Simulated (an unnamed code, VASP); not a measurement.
## One calculation of HfIr2, two programs

```xyz
6
Lattice="3.8317 0.0000 0.0000 0.0000 3.8317 0.0000 0.0000 0.0000 5.8464" Properties=species:S:1:pos:R:3 pbc="T T T"
Hf    0.0000    1.9158    4.0925
Hf    1.9158    0.0000    1.7539
Ir    0.0000    0.0000    0.0000
Ir    1.9158    1.9158    0.0000
Ir    0.0000    1.9158    1.5785
Ir    1.9158    0.0000    4.2679
```

Alike in both runs: task relaxation of cell and atoms; functional PBE; k mesh 4 × 4 × 4; occupations gaussian, width 0.1 eV; no spin polarisation.

```csv
,VASP,unnamed code
version,VASP 6.6.1,unnamed code
potentials or method,"VASP PAW PBE potentials, release 64 (Hf_pv, Ir), cutoff 600 eV","scalar-relativistic, plane waves, PAW"
valence electrons in the cell,56,120
```

The unnamed code gave:

```
gap on the k mesh at the Fermi level, each at its own relaxed structure (eV) : none
relaxed volume (Å³/atom)                                                     : 17.39
relaxed cell length with the largest relative difference (Å)                 : 6.756
```

Question: Which values does VASP return?

Answer: gap on the k mesh at the Fermi level, each at its own relaxed structure (eV): none; relaxed volume (Å³/atom): 17.35; relaxed cell length with the largest relative difference (Å): 6.722.

A gap of «none» marks a metal or a gap that the smearing closes. VASP's potentials hold 56 valence electrons a cell and the unnamed code's 120, so a difference there can come from the potentials and not from the codes.

The k mesh is coarse, so the values compare programs but aren't converged. Neither program's run includes spin-orbit coupling. Noted on VASP's run: the volume moved by over 15 %.

Run times:

- unnamed code: 54 s of wall time on 1 thread of an Intel Xeon 6975P-C (Granite Rapids), started by `dft run input.yaml --threads 1 --pin off --max-ram 2560MiB --backend cpu --events-out ev --progress --plain --runs-dir out`.

Each time is that of a single run on a host shared with other jobs, which can slow it. The unnamed code's time covers its whole relaxation, of 12 steps. The unnamed code was a development build.
